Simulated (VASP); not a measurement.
Input of a VASP 6.6.1 run:

Contents of INCAR:

```
SYSTEM = AgB2
PREC = Accurate
ENCUT = 520
EDIFF = 1E-6
ISMEAR = -1
SIGMA = 0.05
LREAL = .FALSE.
LASPH = .TRUE.
NELM = 60
ALGO = Normal
ISIF = 2
LWAVE = .FALSE.
LCHARG = .FALSE.
GGA = PS
NBANDS = 16
```

The input KPOINTS:

```
Automatic mesh
0
G
  10 10 8
  0 0 0
```

File POSCAR:

```
AgB2
1.0
    2.9030732319      0.0000000000      0.0000000000
   -1.4515366159      2.5141351679      0.0000000000
    0.0000000000      0.0000000000      3.6914112066
Ag B
1 2
Direct
    0.0000000000      0.0000000000      0.0000000000
    0.6666666667      0.3333333333      0.5000000000
    0.3333333333      0.6666666667      0.5000000000
```

Potentials or basis: VASP PAW PBE potentials, release 64 (Ag, B).

The run is started by

```sh
$ cat potpaw_PBE.64/Ag/POTCAR potpaw_PBE.64/B/POTCAR > POTCAR
$ mpirun -np 1 vasp_std > vasp.out
```

Task: What does it give for the pressure?

Result: 30.0 GPa.

Task: What does it give for the band gap on the k mesh?

Result: Zero (an odd number of electrons rules out a gap without spin polarisation).

Stress tensor (GPa, compression positive):
```
30.07  0.00  0.00
 0.00 30.07  0.00
 0.00  0.00 29.80
```

Caveat: the cell stands under pressure; the PAW data sets were made with another functional, which shifts forces and pressure a little; an odd number of electrons without spin polarisation forces a metal; a magnetic or distorted state may lie lower.

Time and hardware: the PBEsol single point behind this (3 atoms in its input) took 11 s (wall time) on one MPI rank of Intel Xeon 8481C. The host was shared, so the time is rough.
